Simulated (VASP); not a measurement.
# TiSi2 (Fddd) in VASP: notebook, part 2 of 2

VASP 6.6.1.

## (4) Single point, PBE

This run uses another cell than the first one, of 13.96 Å³/atom.

Input file INCAR:

```
SYSTEM = TiSi2
ALGO = Normal
EDIFF = 1E-6
ENCUT = 520
GGA = PE
ISIF = 2
ISMEAR = 0
LASPH = .True.
LCHARG = .False.
LREAL = .False.
LWAVE = .False.
NBANDS = 29
NELM = 60
PREC = Accurate
SIGMA = 0.05
```

Input file KPOINTS:

```
k-points
0
Gamma
  10 10 10
  0 0 0
```

Input file POSCAR:

```
TiSi2
1.0
    2.3865000000      4.1180000000      0.0000000000
    2.3865000000     -4.1180000000      0.0000000000
   -2.3865000000      0.0000000000     -4.2615000000
Ti Si
2 4
Direct
    0.7500000000      0.2500000000      0.5000000000
    0.5000000000      0.5000000000      0.0000000000
    0.0830000000      0.9170000000      0.5000000000
    0.4170000000      0.5830000000      0.5000000000
    0.1670000000      0.8330000000      0.0000000000
    0.8330000000      0.1670000000      0.0000000000
```

Potentials or basis: VASP PAW PBE potentials, release 64 (Ti_sv, Si).

The run is started by

```sh
> cat potpaw_PBE.64/Ti_sv/POTCAR potpaw_PBE.64/Si/POTCAR > POTCAR
> mpirun -np 1 vasp_std > vasp.out
```

OUTCAR:

```text
SYSTEM = TiSi2
   EDIFF = 1E-6
   ENCUT = 520
   GGA = PE
   ISIF = 2
   ISMEAR = 0
   LASPH = .True.
   LREAL = .False.
   NELM = 60
   PREC = Accurate

 ion  position               nearest neighbor table
   1  0.750  0.250  0.500-   5 2.54   6 2.54   6 2.54   5 2.54   4 2.74   3 2.74   4 2.75   4 2.75
                             3 2.75   3 2.75
   2  0.500  0.500  0.000-   3 2.54   4 2.54   4 2.54   3 2.54   5 2.74   6 2.74   6 2.75   5 2.75
                             5 2.75   6 2.75
   3  0.083  0.917  0.500-   2 2.54   2 2.54   5 2.54   5 2.54   1 2.74   4 2.75   4 2.75   4 2.75
                             1 2.75   1 2.75
   4  0.417  0.583  0.500-   2 2.54   2 2.54   6 2.54   6 2.54   1 2.74   3 2.75   3 2.75   3 2.75
                             1 2.75   1 2.75
   5  0.167  0.833  0.000-   1 2.54   1 2.54   3 2.54   3 2.54   2 2.74   6 2.75   6 2.75   6 2.75
                             2 2.75   2 2.75
   6  0.833  0.167  0.000-   1 2.54   1 2.54   4 2.54   4 2.54   2 2.74   5 2.75   5 2.75   5 2.75
                             2 2.75   2 2.75

  LATTYP: Found a face centered orthorhombic cell.
 ALAT       =     4.7730000000
 B/A-ratio  =     1.7255394930
 C/A-ratio  =     1.7856693903

  Lattice vectors:

 A1 = (   0.0000000000,  -4.1180000000,  -4.2615000000)
 A2 = (   2.3865000000,   0.0000000000,  -4.2615000000)
 A3 = (   2.3865000000,  -4.1180000000,   0.0000000000)

Analysis of symmetry for initial positions (statically):
=====================================================================
 Subroutine PRICEL returns:
 Original cell was already a primitive cell.

 Routine SETGRP: Setting up the symmetry group for a
 face centered orthorhombic supercell.

 Subroutine GETGRP returns: Found  8 space group operations
 (whereof  4 operations were pure point group operations)
 out of a pool of  8 trial point group operations.

The static configuration has the point symmetry D_2 .
 The point group associated with its full space group is D_2h.

Analysis of symmetry for dynamics (positions and initial velocities):
=====================================================================
 Subroutine PRICEL returns:
 Original cell was already a primitive cell.

 Routine SETGRP: Setting up the symmetry group for a
 face centered orthorhombic supercell.

 Subroutine GETGRP returns: Found  8 space group operations
 (whereof  4 operations were pure point group operations)
 out of a pool of  8 trial point group operations.

The dynamic configuration has the point symmetry D_2 .
 The point group associated with its full space group is D_2h.

 Subroutine INISYM returns: Found  8 space group operations
 (whereof  4 operations are pure point group operations),
 and found     1 'primitive' translations

----------------------------------------------------------------------------------------

                                     Primitive cell

  volume of cell :      83.7607

  direct lattice vectors                    reciprocal lattice vectors
     2.386500000  4.118000000  0.000000000     0.209511837  0.121418164 -0.117329579
     2.386500000 -4.118000000  0.000000000     0.209511837 -0.121418164 -0.117329579
    -2.386500000  0.000000000 -4.261500000     0.000000000  0.000000000 -0.234659158

[... 49 lines left out ...]
  0.100000  0.000000  0.000000      8.000000
  0.200000  0.000000  0.000000      8.000000
  0.300000  0.000000 -0.000000      8.000000
  0.400000 -0.000000  0.000000      8.000000
  0.500000 -0.000000  0.000000      4.000000
[... 16 lines left out ...]
  0.300000  0.300000 -0.000000      4.000000
  0.400000  0.300000  0.000000      8.000000
 [... further k-points ...]
   k-points           NKPTS =    171   k-points in BZ     NKDIM =    171   number of bands    NBANDS=     29
   number of dos      NEDOS =    301   number of ions     NIONS =      6
   total plane-waves  NPLWV =  46656
   dimension x,y,z NGX =    36 NGY =   36 NGZ =   36
   dimension x,y,z NGXF=    72 NGYF=   72 NGZF=   72
   ions per type =               2   4
   NGX,Y,Z   is equivalent  to a cutoff of  12.57, 12.57, 12.25 a.u.
   NGXF,Y,Z  is equivalent  to a cutoff of  25.15, 25.15, 24.51 a.u.
 SYSTEM =  TiSi2
   PREC   = accura    normal or accurate (medium, high low for compatibility)
   ISTART =      0    job   : 0-new  1-cont  2-samecut
   ICHARG =      2    charge: 1-file 2-atom 10-const
   ISPIN  =      1    spin polarized calculation?
   LNONCOLLINEAR =      F non collinear calculations
   LSORBIT =      F    spin-orbit coupling
   LASPH  =      T    aspherical Exc in radial PAW
   ENCUT  =  520.0 eV  38.22 Ry    6.18 a.u.   8.85  8.85  9.08*2*pi/ulx,y,z
   NELM   =     60;   NELMIN=  2; NELMDL= -5     # of ELM steps
   EDIFF  = 0.1E-05   stopping-criterion for ELM
   LREAL  =      F    real-space projection
   EDIFFG = 0.1E-04   stopping-criterion for IOM
   NSW    =      0    number of steps for IOM
   IBRION =     -1    ionic relax: 0-MD 1-quasi-New 2-CG
   NFREE  =      0    steps in history (QN), initial steepest desc. (CG)
   ISIF   =      2    stress and relaxation
   ISYM   =      2    0-nonsym 1-usesym 2-fastsym
   POTIM  = 0.5000    time-step for ionic-motion
   TEBEG  =    0.0;   TEEND  =   0.0 temperature during run
   PSTRESS=    0.0 pullay stress
   NELECT =      40.0000    total number of electrons
   NUPDOWN=      -1.0000    fix difference up-down
   EMIN   =  10.00;   EMAX   =-10.00  energy-range for DOS
   EFERMI =   0.00;   METHOD = LEGACY
   ISMEAR =     0;   SIGMA  =   0.05  broadening in eV -4-tet -1-fermi 0-gaus
   EFERMI_NEDOS =   21; number of points for ismear=-14 and -15
   IALGO  =     38    algorithm
   IMIX   =      4    mixing-type and parameters
     AMIX     =   0.40;   BMIX     =  1.00
     AMIX_MAG =   1.60;   BMIX_MAG =  1.00
  volume/ion in A,a.u.               =      13.96        94.21
  Fermi-wavevector in a.u.,A,eV,Ry     =   1.279621  2.418133 22.278591  1.637430
  Thomas-Fermi vector in A             =   2.412096
   LORBIT       =      0    0 simple, 1 ext, 2 COOP (PROOUT), +10 PAW based schemes
   GGA     = PE    functional components
   LHFCALC =     F    Hartree Fock is set to
   AEXX    =    0.0000 exact exchange contribution
   IVDW    =     0    specifies the selected vdW correction
   LEPSILON=     F    determine dielectric tensor
   LRPA    =     F    only Hartree local field effects (RPA)
 non-spin polarized calculation
 Gauss-broadening in eV      SIGMA  =   0.05
  energy-cutoff  :      520.00
  volume of cell :       83.76
 maximum number of plane-waves:      2280
   NGX = 17   NGY = 17   NGZ = 19

 number of electron      40.0000008 magnetization

 Free energy of the ion-electron system (eV)
  ---------------------------------------------------
  ext. energy  EPLUGINS =         0.00000000
  ---------------------------------------------------
  free energy    TOTEN  =       -40.68369897 eV

  energy without entropy =      -40.68143633  energy(sigma->0) =      -40.68256765

 E-fermi :  10.2067     XC(G=0): -11.7436

 val. band max:       10.2052339160   @ k =   0.3000   0.2000   0.0000
 cond. band min:      10.2183051395   @ k =  -0.3000   0.3000   0.4000
 fundamental gap:      0.0130712235
 Fermi energy:        10.2067388334

 k-point     1 :       0.0000    0.0000    0.0000
  band No.  band energies     occupation
      1     -46.0387      2.00000
      2     -46.0099      2.00000
      3     -22.4266      2.00000
      4     -22.4106      2.00000
      5     -22.3314      2.00000
      6     -22.3165      2.00000
[... 757 lines left out ...]
     28      14.0786      0.00000
     29      14.3200      0.00000

 [... further k-points ...]

------------------------ aborting loop because EDIFF is reached ----------------------------------------

  FORCE on cell =-STRESS in cart. coord.  units (eV):
  Direction    XX          YY          ZZ          XY          YZ          ZX
  --------------------------------------------------------------------------------------
  -------------------------------------------------------------------------------------
  Total        1.5556411      0.9164616      1.0716626      0.0000000      0.0000000      0.0000000
  in kB       29.7563550     17.5301081     20.4987978      0.0000000      0.0000000      0.0000000
  external PRESSURE =      22.5950869 kB  Pullay stress =       0.0000000 kB

 VOLUME and BASIS-vectors are now :
 -----------------------------------------------------------------------------
  energy-cutoff  :      520.00
  volume of cell :       83.76
      direct lattice vectors                 reciprocal lattice vectors
     2.386500000  4.118000000  0.000000000     0.209511837  0.121418164 -0.117329579
     2.386500000 -4.118000000  0.000000000     0.209511837 -0.121418164 -0.117329579
    -2.386500000  0.000000000 -4.261500000     0.000000000  0.000000000 -0.234659158

 POSITION                                       TOTAL-FORCE (eV/Angst)
 -----------------------------------------------------------------------------------
      1.19325      2.05900     -2.13075        -0.000000      0.000000      0.000000
      2.38650      0.00000      0.00000        -0.000000      0.000000      0.000000
      1.19325     -3.43441     -2.13075         0.000000      0.199360      0.000000
      1.19325     -0.68359     -2.13075        -0.000000     -0.199360      0.000000
      2.38650     -2.74259      0.00000         0.000000     -0.199360      0.000000
      2.38650      2.74259      0.00000         0.000000      0.199360     -0.000000
 -----------------------------------------------------------------------------------
    total drift:                                0.000000      0.000000     -0.000000

  FREE ENERGIE OF THE ION-ELECTRON SYSTEM (eV)
  ---------------------------------------------------
  free  energy   TOTEN  =       -40.6836989658 eV

  energy  without entropy=      -40.6814363322  energy(sigma->0) =      -40.68256765
```

OSZICAR:

```text
N       E                     dE             d eps       ncg     rms          rms(c)
DAV:   1     0.388552190943E+03    0.38855E+03   -0.18848E+04  9918   0.146E+03
DAV:   2     0.172673255029E+01   -0.38683E+03   -0.37654E+03 10003   0.429E+02
DAV:   3    -0.406541752424E+02   -0.42381E+02   -0.41485E+02 16536   0.119E+02
DAV:   4    -0.440267119901E+02   -0.33725E+01   -0.33533E+01 14060   0.300E+01
DAV:   5    -0.442270144907E+02   -0.20030E+00   -0.20024E+00 14998   0.625E+00    0.187E+01
DAV:   6    -0.413192856248E+02    0.29077E+01   -0.31675E+01 13998   0.401E+01    0.693E+00
DAV:   7    -0.407629779054E+02    0.55631E+00   -0.61043E+00 13428   0.184E+01    0.524E+00
DAV:   8    -0.406982123736E+02    0.64766E-01   -0.76795E-01 13650   0.689E+00    0.130E+00
DAV:   9    -0.406828968769E+02    0.15315E-01   -0.14405E-01 13647   0.316E+00    0.513E-01
DAV:  10    -0.406839621182E+02   -0.10652E-02   -0.61129E-03 13234   0.576E-01    0.234E-01
DAV:  11    -0.406838442158E+02    0.11790E-03   -0.53085E-03 15424   0.544E-01    0.156E-01
DAV:  12    -0.406836998313E+02    0.14438E-03   -0.11164E-03 13619   0.261E-01    0.147E-02
DAV:  13    -0.406836992783E+02    0.55301E-06   -0.27077E-05 12529   0.446E-02    0.146E-02
DAV:  14    -0.406836989658E+02    0.31246E-06   -0.23633E-06 12322   0.130E-02
   1 F= -.40683699E+02 E0= -.40682568E+02  d E =-.226263E-02
```

Run time: 12 min. Hardware: 1 thread of Intel Xeon 8259CL, shared host; peak memory 0.45 GiB.

Results:

| Item | Value |
| --- | --- |
| Free energy | -40.6837 eV |
| Pressure | 2.3 GPa |
| Largest force | 0.199 eV/Å |
| Band gap on the k mesh | zero (bands 20 and 21 overlap by 1.86 eV) |

Forces on the atoms (eV/Å):
```
Ti   0.000  0.000  0.000
Ti   0.000  0.000  0.000
Si   0.000  0.199  0.000
Si   0.000 -0.199  0.000
Si   0.000 -0.199  0.000
Si   0.000  0.199  0.000
```

Stress tensor (GPa, compression positive):
```
2.98 0.00 0.00
0.00 1.75 0.00
0.00 0.00 2.05
```

Levels at points of the mesh, in eV from the Fermi level:
| k point | band 17 | band 18 | band 19 | band 20 | band 21 | band 22 | band 23 | band 24 |
| --- | --- | --- | --- | --- | --- | --- | --- | --- |
| (0.00, 0.00, 0.00) | -2.24 | -1.94 | -1.71 | -1.49 | -0.92 | 2.03 | 3.21 | 3.31 |
| (0.50, 0.00, 0.00) | -1.97 | -1.08 | -0.04 | 0.18 | 1.05 | 1.36 | 1.78 | 2.26 |
| (0.50, 0.50, 0.00) | -2.40 | -2.40 | -0.84 | -0.84 | 1.27 | 1.27 | 3.29 | 3.29 |
| (0.00, 0.00, 0.50) | -1.60 | -1.60 | -1.02 | -1.02 | 0.82 | 0.82 | 3.23 | 3.23 |
| (0.50, 0.50, 0.50) | -1.25 | -1.25 | -0.65 | -0.65 | 0.94 | 0.94 | 2.29 | 2.29 |

## (5) Single point, PBE

This run uses another cell than the first one, of 13.96 Å³/atom.

Input file INCAR:

```
PREC = Accurate
ENCUT = 520
EDIFF = 1E-6
ISMEAR = 0
SIGMA = 0.05
LREAL = False
LASPH = True
NELM = 100
ALGO = Normal
ISIF = 2
LWAVE = False
LCHARG = False
GGA = PE
NBANDS = 29
NELECT = 39.75
```

Input file KPOINTS:

```
regular mesh
0
Gamma
  10 10 10
```

POSCAR is that of step 4.

The run is started by

```sh
> cat potpaw_PBE.64/Ti_sv/POTCAR potpaw_PBE.64/Si/POTCAR > POTCAR
> mpirun -np 1 vasp_std > vasp.out
```

Wall time 12 min (1 thread of Intel Xeon 8259CL, shared host); peak memory 0.45 GiB.

The run converged. Its results:

```
Free energy   : -43.2203 eV
Largest force : 0.187 eV/Å
```

Forces in eV/Å, atoms in the order of the input:
```
Ti   0.000  0.000  0.000
Ti   0.000  0.000  0.000
Si   0.000  0.187  0.000
Si   0.000 -0.187  0.000
Si   0.000 -0.187  0.000
Si   0.000  0.187  0.000
```

Levels at points of the mesh, in eV from the Fermi level:
```tsv
k point	band 17	band 18	band 19	band 20	band 21	band 22	band 23	band 24
(0.00, 0.00, 0.00)	-2.11	-1.79	-1.58	-1.36	-0.82	2.09	3.29	3.41
(0.50, 0.00, 0.00)	-1.85	-0.97	0.06	0.28	1.15	1.46	1.89	2.34
(0.50, 0.50, 0.00)	-2.27	-2.27	-0.74	-0.74	1.36	1.36	3.37	3.37
(0.00, 0.00, 0.50)	-1.46	-1.46	-0.91	-0.91	0.92	0.92	3.32	3.32
(0.50, 0.50, 0.50)	-1.14	-1.14	-0.54	-0.54	1.03	1.03	2.39	2.39
```

Caveat: the cell carries a net charge on a neutralising background, which shifts energy and pressure; the cell is charged against a uniform background, so pressure and absolute levels hang on convention.
